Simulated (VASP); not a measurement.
# TiAl2C2 (P6/mmm) in VASP: notebook, part 2 of 2

VASP 6.6.1. Earlier steps stand in the parts before.

**3. Relaxation of cell and atoms, PBE**

This run uses another cell than the first one, of 18.81 Å³/atom.

INCAR

```
SYSTEM = TiAl2C2
PREC = Accurate
ENCUT = 600
EDIFF = 1E-6
ISMEAR = 0
SIGMA = 0.1
LREAL = .FALSE.
LASPH = .TRUE.
NELM = 100
ALGO = Normal
ISIF = 3
LWAVE = .FALSE.
LCHARG = .FALSE.
GGA = PE
IBRION = 2
NSW = 100
EDIFFG = -0.01
```

KPOINTS

```
regular mesh
0
G
  12 12 6
  0 0 0
```

POSCAR

```
TiAl2C2
1.0
    3.6451288860      0.0000000000      0.0000000000
   -1.8225644430      3.1567742153      0.0000000000
    0.0000000000      0.0000000000      8.1730521148
Ti Al C
1 2 2
Direct
    0.0000000000      0.0000000000      0.0000000000
    0.0000000000      0.0000000000      0.3442833012
    0.0000000000      0.0000000000      0.6557166988
    0.3333333333      0.6666666667      0.0000000000
    0.6666666667      0.3333333333      0.0000000000
```

Potentials or basis: VASP PAW PBE potentials, release 64 (Ti_sv, Al, C).

On the command line:

```bash
$ cat potpaw_PBE.64/Ti_sv/POTCAR potpaw_PBE.64/Al/POTCAR potpaw_PBE.64/C/POTCAR > POTCAR
$ mpirun -np 1 vasp_std > vasp.out
```

OUTCAR:

```text
SYSTEM = TiAl2C2
   PREC = Accurate
   ENCUT = 600
   EDIFF = 1E-6
   ISMEAR = 0
   LREAL = .FALSE.
   LASPH = .TRUE.
   NELM = 100
   ISIF = 3
   GGA = PE
   IBRION = 2
   NSW = 100
   EDIFFG = -0.01

 ion  position               nearest neighbor table
   1  0.000  0.000  0.000-   4 2.10   5 2.10   4 2.10   5 2.10   5 2.10   4 2.10   2 2.81   3 2.81

   2  0.000  0.000  0.344-   3 2.55   1 2.81
   3  0.000  0.000  0.656-   2 2.55   1 2.81
   4  0.333  0.667  0.000-   1 2.10   1 2.10   1 2.10
   5  0.667  0.333  0.000-   1 2.10   1 2.10   1 2.10

  LATTYP: Found a hexagonal cell.
 ALAT       =     3.6451288860
 C/A-ratio  =     2.2421846718

  Lattice vectors:

 A1 = (   3.6451288860,   0.0000000000,   0.0000000000)
 A2 = (  -1.8225644430,   3.1567742153,   0.0000000000)
 A3 = (   0.0000000000,   0.0000000000,   8.1730521148)

Analysis of symmetry for initial positions (statically):
=====================================================================
 Subroutine PRICEL returns:
 Original cell was already a primitive cell.

[... 178 lines left out ...]

------------------------ aborting loop because EDIFF is reached ----------------------------------------

  FORCE on cell =-STRESS in cart. coord.  units (eV):
  Direction    XX          YY          ZZ          XY          YZ          ZX
  --------------------------------------------------------------------------------------
  -------------------------------------------------------------------------------------
  Total       -0.4641711     -0.4641711     -0.2565795      0.0000000      0.0000000      0.0000000
  in kB       -7.9076601     -7.9076601     -4.3711109      0.0000000      0.0000000      0.0000000
  external PRESSURE =      -6.7288104 kB  Pullay stress =       0.0000000 kB
[... 182 lines left out ...]
--------------------------------------- Ionic step        6  -------------------------------------------

 number of electron      25.9999995 magnetization

 Free energy of the ion-electron system (eV)
  ---------------------------------------------------
  ext. energy  EPLUGINS =         0.00000000
  ---------------------------------------------------
  free energy    TOTEN  =       -25.91205164 eV

  energy without entropy =      -25.89540638  energy(sigma->0) =      -25.90372901

 E-fermi :   4.2302     XC(G=0):  -9.2885

 val. band max:        4.2267144373   @ k =   0.2500   0.2500   0.1667
 cond. band min:       4.2417798787   @ k =   0.2500   0.0000   0.3333
 fundamental gap:      0.0150654413
 Fermi energy:         4.2301640188

 k-point     1 :       0.0000    0.0000    0.0000
  band No.  band energies     occupation
      1     -52.0424      2.00000
      2     -28.4719      2.00000
      3     -28.3118      2.00000
      4     -28.3118      2.00000
      5      -9.1332      2.00000
      6      -2.7822      2.00000
[... 457 lines left out ...]
      4     -28.3374      2.00000
      5      -7.6619      2.00000
      6      -4.6100      2.00000
[... 9 lines left out ...]
     16       5.5266      0.00000
     17       5.7776      0.00000

 [... further k-points ...]
[... 5 lines left out ...]
  --------------------------------------------------------------------------------------
  -------------------------------------------------------------------------------------
  Total        0.0008886      0.0008886     -0.0266615      0.0000000     -0.0000000      0.0000000
  in kB        0.0153000      0.0153000     -0.4590338      0.0000000     -0.0000000      0.0000000
  external PRESSURE =      -0.1428113 kB  Pullay stress =       0.0000000 kB
[... 20 lines left out ...]
  FREE ENERGIE OF THE ION-ELECTRON SYSTEM (eV)
  ---------------------------------------------------
  free  energy   TOTEN  =       -25.9120516399 eV

  energy  without entropy=      -25.8954063786  energy(sigma->0) =      -25.90372901

 reached required accuracy - stopping structural energy minimisation
```

CONTCAR:

```text
TiAl2C2
   1.00000000000000
     3.6345709157757389    0.0000000000000000    0.0000000000000000
    -1.8172854578878694    3.1476307448737786   -0.0000000000000000
    -0.0000000000000000   -0.0000000000000000    8.1341672135804810
  Ti              Al              C
     1     2     2
Direct
     0.0000000000000000    0.0000000000000000    0.0000000000000000
     0.0000000000000000    0.0000000000000000    0.3424801169374361
     0.0000000000000000    1.0000000000000000    0.6575198830625638
     0.3333333332999970    0.6666666667000030    0.0000000000000000
     0.6666666667000030    0.3333333332999970    0.0000000000000000

  0.00000000E+00  0.00000000E+00  0.00000000E+00
  0.00000000E+00  0.00000000E+00  0.00000000E+00
  0.00000000E+00  0.00000000E+00  0.00000000E+00
  0.00000000E+00  0.00000000E+00  0.00000000E+00
  0.00000000E+00  0.00000000E+00  0.00000000E+00
```

Run time: 4.3 min. Hardware: 1 thread of Intel Xeon 6975P-C (Granite Rapids), shared host; peak memory 0.35 GiB.

Results:

```
Free energy                           : -25.9121 eV
Relaxed volume                        : 18.61 Å³/atom
Relaxed cell                          : a = 3.635 Å, b = 3.635 Å, c = 8.134 Å, α = 90.00°, β = 90.00°, γ = 120.00°
Space group after relaxing (to 0.1 Å) : P6/mmm (No. 191)
Energy gained by relaxing             : 0.9 meV/atom
Ionic steps                           : 6
Pressure after relaxing               : 0.0 GPa
Largest force after relaxing          : 0.006 eV/Å
Band gap on the k mesh                : zero (bands 13 and 14 overlap by 2.27 eV)
```

Forces in eV/Å, atoms in the order of the input:
```
Ti   0.000  0.000  0.000
Al   0.000  0.000  0.006
Al   0.000  0.000 -0.006
C    0.000  0.000  0.000
C    0.000  0.000  0.000
```

Step by step:
```
step  energy change (eV)  largest force (eV/Å)  pressure (GPa)  volume (Å³)
   1              0.0000                0.1632           -0.67        94.05
   2             -0.0035                0.0626            0.15        92.97
   3             -0.0035                0.0680            0.12        93.03
   4             -0.0042                0.0215            0.03        93.05
   5             -0.0043                0.0151           -0.03        93.06
   6             -0.0043                0.0063           -0.01        93.06
```

Final structure:
```
Ti Al C
1.0
     3.63457    0.00000    0.00000
    -1.81729    3.14763    0.00000
     0.00000    0.00000    8.13417
Ti Al C
1 2 2
Cartesian
  0.0000 0.0000 0.0000
  0.0000 0.0000 2.7858
  -1.8173 3.1476 5.3484
  0.0000 2.0984 0.0000
  1.8173 1.0492 0.0000
```

Levels at points of the mesh, in eV from the Fermi level:
| k point | band 10 | band 11 | band 12 | band 13 | band 14 | band 15 | band 16 | band 17 |
| --- | --- | --- | --- | --- | --- | --- | --- | --- |
| (0.00, 0.00, 0.00) | -4.31 | -1.82 | -1.67 | 1.66 | 1.66 | 2.70 | 2.77 | 2.77 |
| (0.50, 0.00, 0.00) | -2.45 | -1.99 | -1.94 | -0.61 | -0.17 | 0.73 | 1.15 | 1.20 |
| (0.00, 0.00, 0.50) | -4.31 | -3.93 | 1.10 | 1.39 | 1.65 | 1.65 | 2.70 | 2.78 |
| (0.50, 0.00, 0.50) | -2.68 | -1.81 | -1.36 | -0.73 | -0.17 | 0.19 | 1.15 | 2.01 |
